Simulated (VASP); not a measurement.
# Hf (Fmmm) in VASP: relaxation of cell and atoms with PBEsol

Aim: the relaxation of cell and atoms of Hf with PBEsol.

Everything below comes from runs of VASP 6.6.1. Logs are shortened: lines on timing, memory, paths and dates and some standing lists are left out, and cuts for length are marked.

### 1 The cell of the first run

Symmetry: Fmmm, No. 69, orthorhombic system. Conventional cell: a = 4.187 Å, b = 4.302 Å, c = 10.422 Å, α = 90.00°, β = 90.00°, γ = 90.00°. Within 3.9 Å of Hf (site symmetry mm2) lie 9 Hf at 2.95 to 3.13 Å.

### 2 Relaxation of cell and atoms, PBEsol

Input file INCAR:

```
PREC = Accurate
ENCUT = 600
EDIFF = 1E-6
ISMEAR = 0
SIGMA = 0.1
LREAL = F
LASPH = T
NELM = 100
ALGO = Fast
ISIF = 3
LWAVE = F
LCHARG = F
GGA = PS
IBRION = 2
NSW = 100
EDIFFG = -0.01
KPAR = 4
```

Input file KPOINTS:

```
Automatic mesh
0
Gamma
  20 20 20
```

Input file POSCAR:

```
Hf
1.0
    0.0000000000      2.1507557371      5.2110494648
    2.0936620575      0.0000000000      5.2110494648
    2.0936620575      2.1507557371      0.0000000000
Hf
2
Direct
    0.1500136486      0.1500136486      0.8499863514
    0.8499863514      0.8499863514      0.1500136486
```

Potentials or basis: VASP PAW PBE potentials, release 64 (Hf_pv).

Launch:

```sh
> cat potpaw_PBE.64/Hf_pv/POTCAR > POTCAR
> mpirun -np 4 vasp_std > vasp.out
```

OUTCAR:

```text
PREC = Accurate
   ENCUT = 600
   EDIFF = 1E-6
   ISMEAR = 0
   LREAL = F
   LASPH = T
   NELM = 100
   ISIF = 3
   GGA = PS
   IBRION = 2
   NSW = 100
   EDIFFG = -0.01

 ion  position               nearest neighbor table
   1  0.150  0.150  0.850-   2 2.95   2 2.95   2 2.99   2 2.99   2 3.13
   2  0.850  0.850  0.150-   1 2.95   1 2.95   1 2.99   1 2.99   1 3.13

  LATTYP: Found a face centered orthorhombic cell.
 ALAT       =     4.1873241150
 B/A-ratio  =     1.0272697685
 C/A-ratio  =     2.4889639883

  Lattice vectors:

 A1 = (   0.0000000000,   2.1507557371,   5.2110494648)
 A2 = (   2.0936620575,   0.0000000000,   5.2110494648)
 A3 = (   2.0936620575,   2.1507557371,   0.0000000000)

Analysis of symmetry for initial positions (statically):
=====================================================================
 Subroutine PRICEL returns:
 Original cell was already a primitive cell.

 Routine SETGRP: Setting up the symmetry group for a
 face centered orthorhombic supercell.

 Subroutine GETGRP returns: Found  8 space group operations
 (whereof  8 operations were pure point group operations)
 out of a pool of  8 trial point group operations.

The static configuration has the point symmetry D_2h.

Analysis of symmetry for dynamics (positions and initial velocities):
=====================================================================
 Subroutine PRICEL returns:
 Original cell was already a primitive cell.

 Routine SETGRP: Setting up the symmetry group for a
 face centered orthorhombic supercell.

 Subroutine GETGRP returns: Found  8 space group operations
 (whereof  8 operations were pure point group operations)
 out of a pool of  8 trial point group operations.

The dynamic configuration has the point symmetry D_2h.

 Subroutine INISYM returns: Found  8 space group operations
 (whereof  8 operations are pure point group operations),
 and found     1 'primitive' translations

----------------------------------------------------------------------------------------

                                     Primitive cell

  volume of cell :      46.9302

  direct lattice vectors                    reciprocal lattice vectors
     0.000000000  2.150755737  5.211049465    -0.238816001  0.232476423  0.095949962
[... 120 lines left out ...]
 Gauss-broadening in eV      SIGMA  =   0.10
  energy-cutoff  :      600.00
  volume of cell :       46.93
 maximum number of plane-waves:      1588
 NGX is ok and might be reduce to    48

--------------------------------------- Ionic step        1  -------------------------------------------

 number of electron      20.0000000 magnetization

 Free energy of the ion-electron system (eV)
  ---------------------------------------------------
  ext. energy  EPLUGINS =         0.00000000
  ---------------------------------------------------
  free energy    TOTEN  =       -20.39688275 eV

  energy without entropy =      -20.39198897  energy(sigma->0) =      -20.39443586

------------------------ aborting loop because EDIFF is reached ----------------------------------------

  FORCE on cell =-STRESS in cart. coord.  units (eV):
  Direction    XX          YY          ZZ          XY          YZ          ZX
  --------------------------------------------------------------------------------------
  -------------------------------------------------------------------------------------
  Total       -0.0064629     -0.1253198     -0.2669657      0.0000000      0.0000000      0.0000000
  in kB       -0.2206398     -4.2783623     -9.1140875      0.0000000      0.0000000      0.0000000
  external PRESSURE =      -4.5376965 kB  Pullay stress =       0.0000000 kB
[... 89 lines left out ...]
  FREE ENERGIE OF THE ION-ELECTRON SYSTEM (eV)
  ---------------------------------------------------
  free  energy   TOTEN  =       -20.3974721924 eV

  energy  without entropy=      -20.3926758692  energy(sigma->0) =      -20.39507403

[... ionic steps 4 to 8 ...]

--------------------------------------- Ionic step        9  -------------------------------------------

 number of electron      20.0000000 magnetization

------------------------ aborting loop because EDIFF is reached ----------------------------------------
[... 67 lines left out ...]
--------------------------------------- Ionic step       11  -------------------------------------------

 number of electron      20.0000000 magnetization

 Free energy of the ion-electron system (eV)
  ---------------------------------------------------
  ext. energy  EPLUGINS =         0.00000000
  ---------------------------------------------------
  free energy    TOTEN  =       -20.39823409 eV

  energy without entropy =      -20.39350267  energy(sigma->0) =      -20.39586838

 E-fermi :   4.2413     XC(G=0): -11.0618

 val. band max:        4.2410395883   @ k =  -0.3000   0.3000   0.2500
 cond. band min:       4.2423422734   @ k =  -0.3500   0.1500   0.1000
 fundamental gap:      0.0013026851
 Fermi energy:         4.2413187954

 k-point     1 :       0.0000    0.0000    0.0000
  band No.  band energies     occupation
      1     -26.5762      2.00000
      2     -25.8927      2.00000
      3     -25.8891      2.00000
      4     -25.6572      2.00000
      5     -25.6472      2.00000
      6     -25.6472      2.00000
      7      -2.7014      2.00000
      8       0.8981      2.00000
      9       2.3259      2.00000
     10       4.1249      1.90027
     11       4.1524      1.79137
     12       6.9351      0.00000
     13       7.1449      0.00000
     14       7.1638      0.00000
[... 377 lines left out ...]
      1     -26.6073      2.00000
      2     -26.5605      2.00000
      3     -26.0284      2.00000
      4     -25.7477      2.00000
      5     -25.7318      2.00000
      6     -25.6749      2.00000
      7       0.3540      2.00000
      8       1.6677      2.00000
      9       2.8979      2.00000
     10       4.2087      1.35498
     11       5.0378      0.00000
     12       6.0812      0.00000
     13       6.4230      0.00000
     14       6.5359      0.00000

 [... further k-points ...]

------------------------ aborting loop because EDIFF is reached ----------------------------------------

  FORCE on cell =-STRESS in cart. coord.  units (eV):
  Direction    XX          YY          ZZ          XY          YZ          ZX
  --------------------------------------------------------------------------------------
  -------------------------------------------------------------------------------------
  Total        0.0040843      0.0123680     -0.0175845      0.0000000      0.0000000      0.0000000
  in kB        0.1399329      0.4237483     -0.6024718      0.0000000      0.0000000      0.0000000
  external PRESSURE =      -0.0129302 kB  Pullay stress =       0.0000000 kB
[... 17 lines left out ...]
  FREE ENERGIE OF THE ION-ELECTRON SYSTEM (eV)
  ---------------------------------------------------
  free  energy   TOTEN  =       -20.3982340873 eV

  energy  without entropy=      -20.3935026674  energy(sigma->0) =      -20.39586838

 reached required accuracy - stopping structural energy minimisation
```

CONTCAR:

```text
Hf
   1.00000000000000
     0.0000000000000001    2.1194118291144335    5.1933325559825310
     2.1242806029284593   -0.0000000000000000    5.1933325559825310
     2.1242806029284593    2.1194118291144335    0.0000000000000000
  Hf
     2
Direct
     0.1501126616100963    0.1501126616100963    0.8498873383899035
     0.8498873383899035    0.8498873383899035    0.1501126616100963

  0.00000000E+00  0.00000000E+00  0.00000000E+00
  0.00000000E+00  0.00000000E+00  0.00000000E+00
```

Run time: 42 min. Hardware: 4 MPI ranks of Oxide Virtual Turin-like, shared host; peak memory 0.91 GiB.

Results:

* Free energy: -20.3982 eV
* Relaxed volume: 23.38 Å³/atom
* Relaxed cell: a = 5.609 Å, b = 5.611 Å, c = 3.001 Å, α = 74.45°, β = 74.52°, γ = 31.02°
* Space group after relaxing (to 0.1 Å): I4/mmm (No. 139)
* Energy gained by relaxing: 0.7 meV/atom
* Ionic steps: 11
* Pressure after relaxing: 0.0 GPa
* Largest force after relaxing: 0.005 eV/Å
* Band gap on the k mesh: zero (bands 10 and 11 overlap by 1.01 eV)

Forces in eV/Å, atoms in the order of the input:
```
Hf   0.000  0.000  0.005
Hf   0.000  0.000 -0.005
```

The path:
```
step  energy change (eV)  largest force (eV/Å)  pressure (GPa)  volume (Å³)
   1              0.0000                0.0578           -0.45        46.93
   2              0.0001                0.0827            0.72        46.48
   3             -0.0006                0.0098            0.12        46.71
   4             -0.0008                0.0050            0.02        46.76
   5             -0.0008                0.0010           -0.03        46.79
   6             -0.0010                0.0031           -0.06        46.79
   7             -0.0013                0.0149           -0.11        46.81
   8             -0.0013                0.0175           -0.12        46.81
   9             -0.0013                0.0225           -0.14        46.82
  10             -0.0012                0.0320            0.31        46.65
  11             -0.0014                0.0049            0.00        46.76
```

Final structure:
```
Hf
1.0
     0.00000    2.11941    5.19333
     2.12428    0.00000    5.19333
     2.12428    2.11941    0.00000
Hf
2
Cartesian
  2.1243 2.1194 1.5592
  2.1243 2.1194 8.8275
```

Caveat: the PAW data sets were made with another functional, which shifts forces and pressure a little; spin-orbit coupling is left out, which moves the levels of the heavy elements.
